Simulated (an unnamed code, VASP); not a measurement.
## Be4Mo: VASP beside the unnamed code

INCAR

```
ALGO = Fast
EDIFF = 1E-6
EDIFFG = -0.04
ENCUT = 600
GGA = PE
IBRION = 2
ISIF = 3
ISMEAR = 0
LASPH = True
LCHARG = False
LREAL = False
LWAVE = False
NELM = 100
NSW = 90
PREC = Accurate
SIGMA = 0.1
```

Contents of KPOINTS:

```
k-points
0
Gamma
  6 6 4
```

Contents of POSCAR:

```
Be4Mo
1.0
    3.1334089400      0.0000000000      0.0000000000
   -1.5667044700      2.7136117500      0.0000000000
    0.0000000000      0.0000000000      6.3506220300
Be Mo
4 1
Direct
    0.5000000000      0.0000000000      0.7858511000
    0.0000000000      0.5000000000      0.7858511000
    0.5000000000      0.5000000000      0.7858511000
    0.0000000000      0.0000000000      0.9302219900
    0.0000000000      0.0000000000      0.3633816500
```

Input for the unnamed code:

```yaml
crystal:
  lattice:
    - [3.13340894, 0.0, 0.0]
    - [-1.56670447, 2.71361175, 0.0]
    - [0.0, 0.0, 6.35062203]
  atoms:
    - { symbol: Be, position: [0.5, 0.0, 0.7858511] }
    - { symbol: Be, position: [0.0, 0.5, 0.7858511] }
    - { symbol: Be, position: [0.5, 0.5, 0.7858511] }
    - { symbol: Be, position: [0.0, 0.0, 0.93022199] }
    - { symbol: Mo, position: [0.0, 0.0, 0.36338165] }
basis:
  ecutwfc: 420
kpoints:
  mp_grid: { grid: [6, 6, 4] }
hamiltonian:
  xc: pbe
scf:
  occupations: { method: gaussian, width: 0.1 }
  lower_state_search: "off"
output:
  forces: true
  stress: true
  eigenvalues: true
relax:
  adjacent_minimum: "off"
  f_tol: 0.04
  max_steps: 70
  cell: { stress_tol: 0.4 }
```

Alike in both runs: task relaxation of cell and atoms; functional PBE; k mesh 6 × 6 × 4; occupations gaussian, width 0.1 eV; no spin polarisation.

```csv
,VASP,unnamed code
version,VASP 6.6.1,unnamed code
potentials or method,"VASP PAW PBE potentials, release 64 (Be, Mo_sv), cutoff 600 eV","scalar-relativistic, plane waves, PAW"
valence electrons in the cell,22,22
```

VASP gave:

- gap on the k mesh at the Fermi level, each at its own relaxed structure (eV): none
- relaxed volume (Å³/atom): 13.14
- relaxed length of the cell vector where the two differ most in proportion (Å): 4.465

Which values does the unnamed code return?

gap on the k mesh at the Fermi level, each at its own relaxed structure (eV): none; relaxed volume (Å³/atom): 13.00; relaxed length of the cell vector where the two differ most in proportion (Å): 4.435.

A gap of «none» marks a metal or a gap that the smearing closes.

The k mesh is coarse, so the values compare programs but aren't converged. Noted on VASP's run: the volume moved by over 15 %.

How long it took:

- unnamed code: 73 s of wall time on 1 thread of an Intel Xeon at 2.5 GHz (Skylake/Cascade Lake), started by `dft run input.yaml --threads 1 --pin off --max-ram 2560MiB --backend cpu --events-out ev --progress --plain --runs-dir out`.

Each run was timed once on a shared host, so it is rough. The unnamed code's time covers its whole relaxation, of 16 steps. The unnamed code was a development build.
